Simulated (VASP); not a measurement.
# HgS (P3_221) in VASP: notebook, part 2 of 2

VASP 6.6.1.

**4. Single point, PBE**

This run uses another cell than the first one, of 22.92 Å³/atom.

File INCAR:

```
  PREC = Accurate
  ENCUT = 500
  EDIFF = 1E-6
  ISMEAR = 0
  SIGMA = 0.01
  LREAL = F
  LASPH = T
  NELM = 120
  ALGO = Normal
  ISIF = 2
  LWAVE = F
  LCHARG = T
  GGA = PE
  LELF = T
  LVHAR = T
  NBANDS = 36
  GGA_COMPAT = F
```

File KPOINTS:

```
regular mesh
0
Gamma
  5 5 2
```

File POSCAR:

```
HgS
1.0
    4.1078231095      0.0000000000      0.0000000000
   -2.0539115547      3.5574788710      0.0000000000
    0.0000000000      0.0000000000      9.4108294927
Hg S
3 3
Direct
    0.7198000000      0.0000000000      0.6666666667
    0.0000000000      0.7198000000      0.3333333333
    0.2802000000      0.2802000000      0.0000000000
    0.4889000000      0.0000000000      0.1666666667
    0.0000000000      0.4889000000      0.8333333333
    0.5111000000      0.5111000000      0.5000000000
```

Potentials or basis: VASP PAW PBE potentials, release 64 (Hg, S).

Started as:

```bash
$ cat potpaw_PBE.64/Hg/POTCAR potpaw_PBE.64/S/POTCAR > POTCAR
$ mpirun -np 1 vasp_std > vasp.out
```

OUTCAR:

```text
PREC = Accurate
   ENCUT = 500
   EDIFF = 1E-6
   ISMEAR = 0
   LREAL = F
   LASPH = T
   NELM = 120
   ISIF = 2
   GGA = PE

 ion  position               nearest neighbor table
   1  0.720  0.000  0.667-   5 2.35   6 2.35   5 3.07   6 3.07   5 3.26   6 3.26   3 3.72   2 3.72

   2  0.000  0.720  0.333-   4 2.35   6 2.35   4 3.07   6 3.07   6 3.26   4 3.26   3 3.72   1 3.72

   3  0.280  0.280  0.000-   4 2.35   5 2.35   4 3.07   5 3.07   5 3.26   4 3.26   2 3.72   1 3.72

   4  0.489  0.000  0.167-   2 2.35   3 2.35   2 3.07   3 3.07   2 3.26   3 3.26
   5  0.000  0.489  0.833-   1 2.35   3 2.35   1 3.07   3 3.07   3 3.26   1 3.26
   6  0.511  0.511  0.500-   1 2.35   2 2.35   1 3.07   2 3.07   2 3.26   1 3.26

  LATTYP: Found a hexagonal cell.
 ALAT       =     4.1078231095
 C/A-ratio  =     2.2909529553

  Lattice vectors:

 A1 = (   4.1078231095,   0.0000000000,   0.0000000000)
 A2 = (  -2.0539115547,   3.5574788710,   0.0000000000)
 A3 = (   0.0000000000,   0.0000000000,   9.4108294927)

Analysis of symmetry for initial positions (statically):
=====================================================================
 Subroutine PRICEL returns:
 Original cell was already a primitive cell.

 Routine SETGRP: Setting up the symmetry group for a
 hexagonal supercell.

 Subroutine GETGRP returns: Found  6 space group operations
 (whereof  2 operations were pure point group operations)
 out of a pool of 24 trial point group operations.

The static configuration has the point symmetry C_2 .
 The point group associated with its full space group is D_3 .

Analysis of symmetry for dynamics (positions and initial velocities):
=====================================================================
 Subroutine PRICEL returns:
 Original cell was already a primitive cell.

 Routine SETGRP: Setting up the symmetry group for a
[... 119 lines left out ...]
     AMIX     =   0.40;   BMIX     =  1.00
     AMIX_MAG =   1.60;   BMIX_MAG =  1.00
  volume/ion in A,a.u.               =      22.92       154.68
  Fermi-wavevector in a.u.,A,eV,Ry     =   1.198796  2.265397 19.553107  1.437113
  Thomas-Fermi vector in A             =   2.334676
   LORBIT       =      0    0 simple, 1 ext, 2 COOP (PROOUT), +10 PAW based schemes
   GGA     = PE    functional components
   LHFCALC =     F    Hartree Fock is set to
   AEXX    =    0.0000 exact exchange contribution
   IVDW    =     0    specifies the selected vdW correction
   LEPSILON=     F    determine dielectric tensor
   LRPA    =     F    only Hartree local field effects (RPA)
 non-spin polarized calculation
 Gauss-broadening in eV      SIGMA  =   0.01
  energy-cutoff  :      500.00
  volume of cell :      137.53
 maximum number of plane-waves:      3538
 NGX is ok and might be reduce to    30
   NGX = 15   NGY = 15   NGZ = 35

 number of electron      54.0000000 magnetization

 Free energy of the ion-electron system (eV)
  ---------------------------------------------------
  ext. energy  EPLUGINS =         0.00000000
  ---------------------------------------------------
  free energy    TOTEN  =       -13.31843733 eV

  energy without entropy =      -13.31843733  energy(sigma->0) =      -13.31843733

 E-fermi :   2.6272     XC(G=0):  -9.9042

 val. band max:        2.5711527433   @ k =   0.0000   0.0000   0.0000
 cond. band min:       4.1256114833   @ k =   0.0000   0.0000   0.0000
 fundamental gap:      1.5544587400
 Fermi energy:         2.6272300514

 k-point     1 :       0.0000    0.0000    0.0000
  band No.  band energies     occupation
      1     -10.9466      2.00000
      2      -9.9233      2.00000
      3      -9.9233      2.00000
      4      -4.8460      2.00000
      5      -4.8460      2.00000
      6      -4.3719      2.00000
[... 379 lines left out ...]
     35       9.3407      0.00000
     36      10.2474      0.00000

------------------------ aborting loop because EDIFF is reached ----------------------------------------

  FORCE on cell =-STRESS in cart. coord.  units (eV):
  Direction    XX          YY          ZZ          XY          YZ          ZX
  --------------------------------------------------------------------------------------
  -------------------------------------------------------------------------------------
  Total        5.5890367      5.5890357      6.6563224      0.0000000      0.0000000     -0.0000000
  in kB       65.1126802     65.1126694     77.5466365      0.0000000      0.0000000     -0.0000000
  external PRESSURE =      69.2573287 kB  Pullay stress =       0.0000000 kB

 VOLUME and BASIS-vectors are now :
 -----------------------------------------------------------------------------
  energy-cutoff  :      500.00
  volume of cell :      137.53
      direct lattice vectors                 reciprocal lattice vectors
     4.107823109  0.000000000  0.000000000     0.243437941  0.140548972  0.000000000
    -2.053911555  3.557478871  0.000000000     0.000000000  0.281097945  0.000000000
     0.000000000  0.000000000  9.410829493     0.000000000  0.000000000  0.106260559

 POSITION                                       TOTAL-FORCE (eV/Angst)
 -----------------------------------------------------------------------------------
      2.95681      0.00000      6.27389        -0.020363     -0.000000      0.000000
     -1.47841      2.56067      3.13694         0.010182     -0.017635     -0.000000
      0.57551      0.99681      0.00000         0.010182      0.017635      0.000000
      2.00831      0.00000      1.56847         0.673152      0.000000      0.000000
     -1.00416      1.73925      7.84236        -0.336576      0.582967      0.000000
      1.04975      1.81823      4.70541        -0.336576     -0.582967     -0.000000
 -----------------------------------------------------------------------------------
    total drift:                                0.000002      0.000005     -0.000000

  FREE ENERGIE OF THE ION-ELECTRON SYSTEM (eV)
  ---------------------------------------------------
  free  energy   TOTEN  =       -13.3184373287 eV

  energy  without entropy=      -13.3184373287  energy(sigma->0) =      -13.31843733
```

stdout:

```text
POSCAR found type information on POSCAR HgS
 POSCAR found :  2 types and       6 ions
 scaLAPACK will be used
 LDA part: xc-table for (Slater+PW92), standard interpolation
 POSCAR, INCAR and KPOINTS ok, starting setup
 FFT: planning ... GRIDC
 FFT: planning ... GRID_SOFT
 FFT: planning ... GRID
 WAVECAR not read
 entering main loop
```

Run time: 45 s. Hardware: 1 thread of Intel Xeon Platinum 8124M at 3.00GHz (Skylake/Cascade Lake), shared host; peak memory 0.25 GiB.

What came out:

```
Free energy            : -13.3184 eV
Pressure               : 6.9 GPa
Largest force          : 0.673 eV/Å
Band gap on the k mesh : 1.55 eV
```

Forces in eV/Å, atoms in the order of the input:
```
Hg  -0.020  0.000  0.000
Hg   0.010 -0.018  0.000
Hg   0.010  0.018  0.000
S    0.673  0.000  0.000
S   -0.337  0.583  0.000
S   -0.337 -0.583  0.000
```

Stress tensor (GPa, compression positive):
```
6.51 0.00 0.00
0.00 6.51 0.00
0.00 0.00 7.75
```

Levels at points of the mesh, in eV from the valence-band top:
| k point | band 25 | band 26 | band 27 | band 28 | band 29 | band 30 |
| --- | --- | --- | --- | --- | --- | --- |
| (0.00, 0.00, 0.00) | -0.34 | 0.00 | 0.00 | 1.55 | 3.43 | 3.43 |
| (0.00, 0.00, 0.50) | -0.08 | 0.00 | 0.00 | 2.49 | 2.49 | 3.01 |

Caveat: the cell stands under pressure; spin-orbit coupling is left out, which moves the levels of the heavy elements.

**5. Summary**

| cell | gap on the mesh (eV) | pressure (GPa) | largest force (eV/Å) |
| --- | --- | --- | --- |
| a = 4.031, b = 4.031, c = 9.236 Å, angles 90.0, 90.0, 120.0°, 6 atoms | 1.74 | 12.5 | 1.28 |
| a = 4.070, b = 4.070, c = 9.324 Å, angles 90.0, 90.0, 120.0°, 6 atoms | 1.64 | 9.5 | 0.96 |
| a = 4.108, b = 4.108, c = 9.411 Å, angles 90.0, 90.0, 120.0°, 6 atoms | 1.55 | 6.9 | 0.67 |

Alike in all rows: task single point; level PBE; potentials or basis VASP PAW PBE potentials, release 64 (Hg, S); no spin polarisation; k mesh 5 × 5 × 2; cutoff (eV) 500; smearing gaussian 0.01 eV.

Caveats: the cell stands under pressure; spin-orbit coupling is left out, which moves the levels of the heavy elements; an odd mesh through Γ misses points on the zone boundary, where band edges can lie (at least some runs); forces of over 1 eV/Å act on the atoms, so gaps and moduli don't describe the material at rest (at least some runs).

Total energies depend on the potentials used, so only differences within one code and one set of settings carry meaning.
